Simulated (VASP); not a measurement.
A run of VASP 6.6.1:

File INCAR:

```
SYSTEM = AlGa14P16
PREC = Accurate ; ENCUT = 400
EDIFF = 1E-6 ; ISMEAR = -1
SIGMA = 0.01 ; LREAL = Auto
LASPH = .True. ; NELM = 120
ALGO = Normal ; ISIF = 2
LWAVE = .False. ; LCHARG = .False.
GGA = PE ; NELECT = 268.0
NBANDS = 154 ; GGA_COMPAT = .False.
```

KPOINTS

```
regular mesh
0
Gamma
  1 1 1
  0 0 0
```

Contents of POSCAR:

```
AlGa14P16
1.0
   -5.4516250000      5.4516250000     -5.4516250000
    5.4516250000      5.4516250000      5.4516250000
    5.4516250000     -5.4516250000     -5.4516250000
Al Ga P
1 14 16
Direct
    0.0410337285      0.1085618508      0.0416435466
   -0.0008541490      0.2566962144      0.7348832688
    0.0098931053      0.5051525004      0.4861268888
   -0.0010850893      0.7350297388      0.2350467980
    0.2386270149     -0.0105828079      0.7524742623
    0.2618390847      0.2436387316      0.5109785614
    0.2355510513      0.7351153097     -0.0016206177
    0.5020981817     -0.0120210029      0.5017773600
    0.5108625410      0.2439125949      0.2612720061
    0.4863026162      0.5057554399      0.0101042350
    0.5085818449      0.7509359136      0.7391811616
    0.7526794304     -0.0102374063      0.2389147273
    0.7342704240      0.2565896407     -0.0014757985
    0.7633247885      0.5165977117      0.7631492445
    0.7399094765      0.7512772797      0.5084353748
   -0.0027128608      0.0122945911      0.7564942563
    0.0013032811      0.2467522069      0.4824892578
    0.0050071309      0.4842879875      0.2283679637
    0.0055736592      0.7881567423      0.0051191159
    0.2450451012     -0.0159190150      0.5024950359
    0.2996231399      0.2929374269      0.2996919267
    0.2287986609      0.4850047463      0.0057037122
    0.2583569119      0.7477302639      0.7560529200
    0.5025371334     -0.0155788412      0.2447530782
    0.4820426937      0.2468708871      0.0006571435
    0.5084807741      0.5057711233      0.7652410061
    0.4706572811      0.7201682067      0.4700332470
    0.7557372343      0.0122465320     -0.0029366473
    0.7474648385      0.2550196501      0.7473029601
    0.7653119941      0.5058576113      0.5082814757
    0.7566840162      0.7480044024      0.2582595098
```

Potentials or basis: VASP PAW PBE potentials, release 64 (Al, Ga_d, P).

Command:

```sh
$ cat potpaw_PBE.64/Al/POTCAR potpaw_PBE.64/Ga_d/POTCAR potpaw_PBE.64/P/POTCAR > POTCAR
$ mpirun -np 1 vasp_gam > vasp.out
```

Hardware: 1 thread of Intel Xeon 8481C, on a shared host.

Problem. How long does it take, and how much memory?

Solution. Run time: 3.2 min on 1 thread of Intel Xeon 8481C, on a shared host, peak memory 0.56 GiB. Counts: scf iterations 17, k points 1.
